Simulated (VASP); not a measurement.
A run of VASP 6.6.1:

INCAR

```
SYSTEM = Na16H
ALGO     = Normal         ! electronic algorithm
EDIFF    = 1E-6           ! SCF threshold, eV
ENCUT    = 520            ! plane-wave cutoff, eV
GGA      = PE             ! functional
ISIF     = 2              ! what is computed and relaxed
ISMEAR   = 0              ! smearing method
LASPH    = .TRUE.         ! aspherical terms in the spheres
LCHARG   = .TRUE.         ! write CHGCAR
LELF     = .TRUE.         ! ELF
LREAL    = Auto         
LVHAR    = .TRUE.       
LWAVE    = .FALSE.        ! write WAVECAR
NBANDS   = 70             ! bands
NELM     = 60             ! most SCF steps
PREC     = Accurate       ! precision mode
SIGMA    = 0.15           ! smearing width, eV
```

The input KPOINTS:

```
k-points
0
G
  2 2 2
  0 0 0
```

File POSCAR:

```
Na16H
1.0
    8.4600000000      0.0000000000      0.0000000000
    0.0000000000      8.4600000000      0.0000000000
    0.0000000000      0.0000000000      8.4600000000
Na H
16 1
Direct
   -0.0031159574      0.0063257683     -0.0002016548
    0.5082985816     -0.0102821513     -0.0002005910
    0.0090754137      0.4911874704     -0.0001858156
   -0.0148066194      0.0172275414      0.4998119385
    0.2636665485      0.2445091017      0.2478281324
    0.4962901891      0.5075683215     -0.0001841608
    0.5192907801      0.0066177305      0.4998108747
    0.7445072104      0.2538677305      0.2423384161
   -0.0141361702      0.4674695035      0.4997966903
    0.2426602837      0.7552226950      0.2509180851
    0.2636680851      0.2445268322      0.7517817967
    0.4950659574      0.5040212766      0.4997933806
    0.7564625296      0.7409625296      0.2498135934
    0.7445063830      0.2538841608      0.7572716312
    0.2426621749      0.7552065012      0.7486926714
    0.7564602837      0.7409475177      0.7497964539
    0.8151964539      0.2288373522      0.4998059102
```

Potentials or basis: VASP PAW PBE potentials, release 64 (Na_pv, H).

Launch:

```sh
$ cat potpaw_PBE.64/Na_pv/POTCAR potpaw_PBE.64/H/POTCAR > POTCAR
$ mpirun -np 1 vasp_std > vasp.out
```

Hardware: 1 thread of AMD EPYC 7R13 (shared host).

Task: How long does it take, and how much memory?

Result: Wall time 10 min on 1 thread of AMD EPYC 7R13 (shared host), peak memory 0.64 GiB. Counts: scf iterations 13, k points 8.
